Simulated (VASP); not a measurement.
# LiSi16 (a cell with a defect) in VASP: relaxation of the atoms with PBEsol

Aim: the relaxation of the atoms of LiSi16 (a cell with a defect) with PBEsol.

Everything below comes from runs of VASP 6.6.1. Logs are shortened: lines on timing, memory, paths and dates and some standing lists are left out, and cuts for length are marked.

**1. The cell of the first run**

The cell holds a defect, 17 atoms: a = 7.679 Å, b = 7.679 Å, c = 7.679 Å, α = 60.00°, β = 60.00°, γ = 60.00°.

**2. Relaxation of the atoms, PBEsol, collinear spin**

INCAR

```
ALGO     = Normal         # electronic algorithm
EDIFF    = 1E-6           # SCF threshold, eV
EDIFFG   = -0.08          # ionic threshold
ENCUT    = 520            # plane-wave cutoff, eV
GGA      = PS             # functional
IBRION   = 2              # ionic algorithm
ISIF     = 2              # what is computed and relaxed
ISMEAR   = -1             # smearing method
ISPIN    = 2              # spin polarisation
KPAR     = 2            
LASPH    = T              # aspherical terms in the spheres
LCHARG   = F              # write CHGCAR
LORBIT   = 11             # projections on sites
LREAL    = Auto         
LWAVE    = F              # write WAVECAR
MAGMOM   = 0 0 0 0 0 0 0 0 0 0 0 0 0 0 0 0 1 # initial moments
NELM     = 150            # most SCF steps
NSW      = 45             # ionic steps
PREC     = Accurate       # precision mode
SIGMA    = 0.05           # smearing width, eV
```

KPOINTS

```
k-points
0
Gamma
  2 2 2
```

POSCAR

```
LiSi16
1.0
    0.0000000000      5.4300000000      5.4300000000
    5.4300000000      0.0000000000      5.4300000000
    5.4300000000      5.4300000000      0.0000000000
Si Li
16 1
Direct
    0.0000000000      0.0000000000      0.0000000000
    0.1250000000      0.1250000000      0.1250000000
    0.0000000000      0.0000000000      0.5000000000
    0.1250000000      0.1250000000      0.6250000000
    0.0000000000      0.5000000000      0.0000000000
    0.1250000000      0.6250000000      0.1250000000
    0.0000000000      0.5000000000      0.5000000000
    0.1250000000      0.6250000000      0.6250000000
    0.5000000000      0.0000000000      0.0000000000
    0.6250000000      0.1250000000      0.1250000000
    0.5000000000      0.0000000000      0.5000000000
    0.6250000000      0.1250000000      0.6250000000
    0.5000000000      0.5000000000      0.0000000000
    0.6250000000      0.6250000000      0.1250000000
    0.5000000000      0.5000000000      0.5000000000
    0.6250000000      0.6250000000      0.6250000000
    0.7474589000      0.2440536000      0.7472077000
```

Potentials or basis: VASP PAW PBE potentials, release 64 (Si, Li_sv).

Command:

```sh
> cat potpaw_PBE.64/Si/POTCAR potpaw_PBE.64/Li_sv/POTCAR > POTCAR
> mpirun -np 4 vasp_std > vasp.out
```

OUTCAR:

```text
EDIFF = 1E-6
   EDIFFG = -0.08
   ENCUT = 520
   GGA = PS
   IBRION = 2
   ISIF = 2
   ISMEAR = -1
   ISPIN = 2
   LASPH = T
   LORBIT = 11
   LREAL = Auto
   NELM = 150
   NSW = 45
   PREC = Accurate

 ion  position               nearest neighbor table
   1  0.000  0.000  0.000-   2 2.35   4 2.35   6 2.35  10 2.35  17 2.74
   2  0.125  0.125  0.125-   1 2.35   3 2.35   5 2.35   9 2.35
   3  0.000  0.000  0.500-   2 2.35   4 2.35   8 2.35  12 2.35  17 2.67
   4  0.125  0.125  0.625-   1 2.35   3 2.35   7 2.35  11 2.35  17 2.37
   5  0.000  0.500  0.000-   2 2.35   6 2.35   8 2.35  14 2.35
   6  0.125  0.625  0.125-   1 2.35   5 2.35   7 2.35  13 2.35
   7  0.000  0.500  0.500-   4 2.35   6 2.35   8 2.35  16 2.35  17 2.76
   8  0.125  0.625  0.625-   3 2.35   5 2.35   7 2.35  15 2.35
   9  0.500  0.000  0.000-   2 2.35  10 2.35  12 2.35  14 2.35  17 2.67
  10  0.625  0.125  0.125-   1 2.35   9 2.35  11 2.35  13 2.35  17 2.37
  11  0.500  0.000  0.500-   4 2.35  10 2.35  12 2.35  16 2.35
  12  0.625  0.125  0.625-  17 2.28   9 2.35  11 2.35  15 2.35   3 2.35
  13  0.500  0.500  0.000-   6 2.35  10 2.35  14 2.35  16 2.35  17 2.76
  14  0.625  0.625  0.125-   5 2.35   9 2.35  13 2.35  15 2.35
  15  0.500  0.500  0.500-   8 2.35  12 2.35  14 2.35  16 2.35  17 2.69
  16  0.625  0.625  0.625-   7 2.35  11 2.35  13 2.35  15 2.35  17 2.39
  17  0.747  0.244  0.747-  12 2.28   4 2.37  10 2.37  16 2.39   3 2.67   9 2.67  15 2.69   1 2.74
                             7 2.76  13 2.76

  LATTYP: Found a face centered cubic cell.
 ALAT       =    10.8600000000

  Lattice vectors:

 A1 = (   0.0000000000,   5.4300000000,   5.4300000000)
 A2 = (   5.4300000000,   0.0000000000,   5.4300000000)
 A3 = (   5.4300000000,   5.4300000000,   0.0000000000)

Analysis of symmetry for initial positions (statically):
=====================================================================
 Subroutine PRICEL returns:
 Original cell was already a primitive cell.

 Routine SETGRP: Setting up the symmetry group for a
 face centered cubic supercell.

 Subroutine GETGRP returns: Found  1 space group operations
 (whereof  1 operations were pure point group operations)
 out of a pool of 48 trial point group operations.

The static configuration has the point symmetry C_1 .

Analysis of symmetry for dynamics (positions and initial velocities):
=====================================================================
 Subroutine PRICEL returns:
 Original cell was already a primitive cell.

 Routine SETGRP: Setting up the symmetry group for a
 face centered cubic supercell.

 Subroutine GETGRP returns: Found  1 space group operations
 (whereof  1 operations were pure point group operations)
 out of a pool of 48 trial point group operations.

The dynamic configuration has the point symmetry C_1 .

Analysis of structural, dynamic, and magnetic symmetry:
=====================================================================
 Subroutine PRICEL returns:
 Original cell was already a primitive cell.

 Routine SETGRP: Setting up the symmetry group for a
 face centered cubic supercell.

 Subroutine GETGRP returns: Found  1 space group operations
 (whereof  1 operations were pure point group operations)
 out of a pool of 48 trial point group operations.

The overall configuration has the point symmetry C_1 .

 Subroutine INISYM returns: Found  1 space group operations
 (whereof  1 operations are pure point group operations),
 and found     1 'primitive' translations

----------------------------------------------------------------------------------------

                                     Primitive cell

  volume of cell :     320.2060

  direct lattice vectors                    reciprocal lattice vectors
     0.000000000  5.430000000  5.430000000    -0.092081031  0.092081031  0.092081031
     5.430000000  0.000000000  5.430000000     0.092081031 -0.092081031  0.092081031
     5.430000000  5.430000000  0.000000000     0.092081031  0.092081031 -0.092081031

  length of vectors
     7.679179644  7.679179644  7.679179644     0.159489025  0.159489025  0.159489025

  position of ions in fractional coordinates (direct lattice)
     0.000000000  0.000000000  0.000000000
     0.125000000  0.125000000  0.125000000
     0.000000000  0.000000000  0.500000000
     0.125000000  0.125000000  0.625000000
     0.000000000  0.500000000  0.000000000
[... 53 lines left out ...]

 Subroutine IBZKPT returns following result:
 ===========================================

 Found      8 irreducible k-points:

 Following reciprocal coordinates:
            Coordinates               Weight
  0.000000  0.000000  0.000000      1.000000
  0.500000  0.000000  0.000000      1.000000
  0.000000  0.500000  0.000000      1.000000
  0.000000  0.000000  0.500000      1.000000
  0.500000  0.500000  0.500000      1.000000
  0.500000  0.500000  0.000000      1.000000
  0.000000  0.500000  0.500000      1.000000
  0.500000  0.000000  0.500000      1.000000
   k-points           NKPTS =      8   k-points in BZ     NKDIM =      8   number of bands    NBANDS=     44
   number of dos      NEDOS =    301   number of ions     NIONS =     17
   total plane-waves  NPLWV = 216000
   dimension x,y,z NGX =    60 NGY =   60 NGZ =   60
   dimension x,y,z NGXF=   120 NGYF=  120 NGZF=  120
   ions per type =              16   1
   NGX,Y,Z   is equivalent  to a cutoff of  12.99, 12.99, 12.99 a.u.
   NGXF,Y,Z  is equivalent  to a cutoff of  25.98, 25.98, 25.98 a.u.
 SYSTEM =  unknown system
   PREC   = accura    normal or accurate (medium, high low for compatibility)
   ISTART =      0    job   : 0-new  1-cont  2-samecut
   ICHARG =      2    charge: 1-file 2-atom 10-const
   ISPIN  =      2    spin polarized calculation?
   LNONCOLLINEAR =      F non collinear calculations
   LSORBIT =      F    spin-orbit coupling
   LASPH  =      T    aspherical Exc in radial PAW
   ENCUT  =  520.0 eV  38.22 Ry    6.18 a.u.  14.28 14.28 14.28*2*pi/ulx,y,z
   NELM   =    150;   NELMIN=  2; NELMDL= -5     # of ELM steps
   EDIFF  = 0.1E-05   stopping-criterion for ELM
   LREAL  =      T    real-space projection
   EDIFFG = -.8E-01   stopping-criterion for IOM
   NSW    =     45    number of steps for IOM
   IBRION =      2    ionic relax: 0-MD 1-quasi-New 2-CG
   NFREE  =      1    steps in history (QN), initial steepest desc. (CG)
   ISIF   =      2    stress and relaxation
   ISYM   =      2    0-nonsym 1-usesym 2-fastsym
   POTIM  = 0.5000    time-step for ionic-motion
   TEBEG  =    0.0;   TEEND  =   0.0 temperature during run
   PSTRESS=    0.0 pullay stress
   NELECT =      67.0000    total number of electrons
   NUPDOWN=      -1.0000    fix difference up-down
   EMIN   =  10.00;   EMAX   =-10.00  energy-range for DOS
   EFERMI =   0.00;   METHOD = LEGACY
   ISMEAR =    -1;   SIGMA  =   0.05  broadening in eV -4-tet -1-fermi 0-gaus
   EFERMI_NEDOS =   21; number of points for ismear=-14 and -15
   IALGO  =     38    algorithm
   IMIX   =      4    mixing-type and parameters
     AMIX     =   0.40;   BMIX     =  1.00
     AMIX_MAG =   1.60;   BMIX_MAG =  1.00
  volume/ion in A,a.u.               =      18.84       127.11
  Fermi-wavevector in a.u.,A,eV,Ry     =   0.971904  1.836632 12.852022  0.944597
  Thomas-Fermi vector in A             =   2.102159
   LORBIT       =     11    0 simple, 1 ext, 2 COOP (PROOUT), +10 PAW based schemes
   GGA     = PS    functional components
   LHFCALC =     F    Hartree Fock is set to
   AEXX    =    0.0000 exact exchange contribution
   IVDW    =     0    specifies the selected vdW correction
   LEPSILON=     F    determine dielectric tensor
   LRPA    =     F    only Hartree local field effects (RPA)
 conjugate gradient relaxation of ions
 spin polarized calculation
  energy-cutoff  :      520.00
  volume of cell :      320.21
 maximum number of plane-waves:      8646
 NGX is ok and might be reduce to    60

--------------------------------------- Ionic step        1  -------------------------------------------

 number of electron      67.0000003 magnetization       0.0002377

 number of electron      67.0000003 magnetization      -0.0000132

 Free energy of the ion-electron system (eV)
  ---------------------------------------------------
  ext. energy  EPLUGINS =         0.00000000
  ---------------------------------------------------
  free energy    TOTEN  =       -92.14216335 eV

  energy without entropy =      -92.10379051  energy(sigma->0) =      -92.12297693

------------------------ aborting loop because EDIFF is reached ----------------------------------------

  FORCE on cell =-STRESS in cart. coord.  units (eV):
  Direction    XX          YY          ZZ          XY          YZ          ZX
  --------------------------------------------------------------------------------------
  -------------------------------------------------------------------------------------
  Total        4.0252599      4.0186810      4.0239997      0.2760534      0.2838592      0.1866518
  in kB       20.1407215     20.1078035     20.1344159      1.3812559      1.4203128      0.9339275
  external PRESSURE =      20.1276470 kB  Pullay stress =       0.0000000 kB
[... 303 lines left out ...]
 number of electron      67.0000001 magnetization       0.0000003

 number of electron      67.0000001 magnetization      -0.0000000

 Free energy of the ion-electron system (eV)
  ---------------------------------------------------
  ext. energy  EPLUGINS =         0.00000000
  ---------------------------------------------------
  free energy    TOTEN  =       -92.28421678 eV

  energy without entropy =      -92.25190194  energy(sigma->0) =      -92.26805936

 E-fermi :   6.5399     XC(G=0):  -9.6636

 val. band max:        6.5036715497   @ k =   0.0000   0.0000   0.0000
 cond. band min:       6.7065309113   @ k =   0.0000   0.0000   0.0000
 fundamental gap:      0.2028593615
 Fermi energy:         6.5399242251

 spin component 1

 k-point     1 :       0.0000    0.0000    0.0000
  band No.  band energies     occupation
      1     -39.8416      1.00000
      2      -6.0454      1.00000
      3      -3.7966      1.00000
      4      -3.7017      1.00000
      5      -3.7017      1.00000
      6      -3.7010      1.00000
[... 365 lines left out ...]
     43      10.0506      0.00000
     44      10.1231      0.00000
 Fermi energy:         6.5399242251

 spin component 2

 k-point     1 :       0.0000    0.0000    0.0000
  band No.  band energies     occupation
      1     -39.8416      1.00000
      2      -6.0454      1.00000
      3      -3.7966      1.00000
      4      -3.7017      1.00000
      5      -3.7017      1.00000
      6      -3.7010      1.00000
[... 409 lines left out ...]
  FREE ENERGIE OF THE ION-ELECTRON SYSTEM (eV)
  ---------------------------------------------------
  free  energy   TOTEN  =       -92.2842167798 eV

  energy  without entropy=      -92.2519019354  energy(sigma->0) =      -92.26805936

 reached required accuracy - stopping structural energy minimisation

 total charge

# of ion       s       p       d       tot
------------------------------------------
    1        0.739   0.945   0.000   1.684
    2        0.742   0.952   0.000   1.695
    3        0.739   0.945   0.000   1.684
    4        0.745   0.962   0.000   1.707
    5        0.736   0.967   0.000   1.703
    6        0.742   0.952   0.000   1.695
[... 9 lines left out ...]
   16        0.744   0.962   0.000   1.707
   17        2.028   0.101   0.000   2.129
--------------------------------------------------
tot         13.883  15.370   0.000  29.253

 magnetization (x)

# of ion       s       p       d       tot
------------------------------------------
    1        0.000   0.000   0.000   0.000
    2       -0.000   0.000   0.000  -0.000
    3       -0.000  -0.000   0.000  -0.000
    4       -0.000  -0.000   0.000  -0.000
    5       -0.000  -0.000   0.000  -0.000
    6        0.000  -0.000   0.000  -0.000
[... 9 lines left out ...]
   16       -0.000   0.000   0.000   0.000
   17        0.000   0.000   0.000   0.000
--------------------------------------------------
tot          0.000   0.000   0.000   0.000
```

It took 5 min on 4 MPI ranks of Intel Xeon Platinum 8488C (Sapphire Rapids), shared host; peak memory 0.46 GiB.

What came out:

| Item | Value |
| --- | --- |
| Free energy | -92.2842 eV |
| Energy gained by relaxing | 8.4 meV/atom |
| Ionic steps | 7 |
| Largest force after relaxing | 0.052 eV/Å |
| Net moment | 0.00 μB per cell |
| Valence electrons inside the program's atomic spheres | Si 1.68, 1.70, 1.71 (each value once); Li 2.13 |

Forces in eV/Å, atoms in the order of the input:
```
Si   0.000 -0.019  0.000
Si  -0.022  0.030 -0.022
Si   0.008 -0.012 -0.012
Si  -0.025  0.018  0.016
Si   0.005  0.004  0.005
Si   0.015  0.014  0.015
Si  -0.002  0.002 -0.020
Si  -0.020 -0.022  0.029
Si  -0.012 -0.013  0.008
Si   0.016  0.019 -0.025
Si  -0.010 -0.009 -0.010
Si   0.001  0.005  0.001
Si  -0.020  0.002 -0.002
Si   0.029 -0.022 -0.020
Si  -0.015  0.009 -0.015
Si   0.017 -0.024  0.017
Li   0.035  0.018  0.034
```

The path:
| step | energy change (eV) | largest force (eV/Å) | pressure (GPa) |
| --- | --- | --- | --- |
| 1 | 0.0000 | 1.2575 | 2.01 |
| 2 | -0.1341 | 0.1645 | 1.86 |
| 3 | -0.1367 | 0.1897 | 1.87 |
| 4 | -0.1403 | 0.1362 | 1.86 |
| 5 | -0.1404 | 0.1361 | 1.86 |
| 6 | -0.1418 | 0.0883 | 1.86 |
| 7 | -0.1421 | 0.0520 | 1.87 |

Final structure:
```yaml
crystal:
  lattice:
    - [0.00000, 5.43000, 5.43000]
    - [5.43000, 0.00000, 5.43000]
    - [5.43000, 5.43000, 0.00000]
  atoms:
    - { symbol: Si, position: [0.00171, 0.99826, 0.00169] }
    - { symbol: Si, position: [0.12370, 0.12870, 0.12369] }
    - { symbol: Si, position: [0.00145, 0.99818, 0.49819] }
    - { symbol: Si, position: [0.13265, 0.12241, 0.62240] }
    - { symbol: Si, position: [0.00001, 0.50004, 0.00001] }
    - { symbol: Si, position: [0.12387, 0.62384, 0.12386] }
    - { symbol: Si, position: [0.00176, 0.50160, 0.49829] }
    - { symbol: Si, position: [0.12375, 0.62368, 0.62864] }
    - { symbol: Si, position: [0.49820, 0.99819, 0.00143] }
    - { symbol: Si, position: [0.62241, 0.12242, 0.13260] }
    - { symbol: Si, position: [0.49957, 0.99902, 0.49953] }
    - { symbol: Si, position: [0.62153, 0.12154, 0.62153] }
    - { symbol: Si, position: [0.49829, 0.50161, 0.00175] }
    - { symbol: Si, position: [0.62864, 0.62369, 0.12375] }
    - { symbol: Si, position: [0.49824, 0.50133, 0.49823] }
    - { symbol: Si, position: [0.62261, 0.63202, 0.62261] }
    - { symbol: Li, position: [0.74909, 0.24754, 0.74901] }
```

Caveat: the k points lie up to 0.50 Å⁻¹ apart; the cutoff is under 1.25 times the usual one of these potentials, so pressure, stress and relaxed cells hold a basis-set (Pulay) error; the PAW data sets were made with another functional, which shifts forces and pressure a little; the relaxation stopped at a loose force limit of 0.08 eV/Å, so its end isn't a converged minimum.
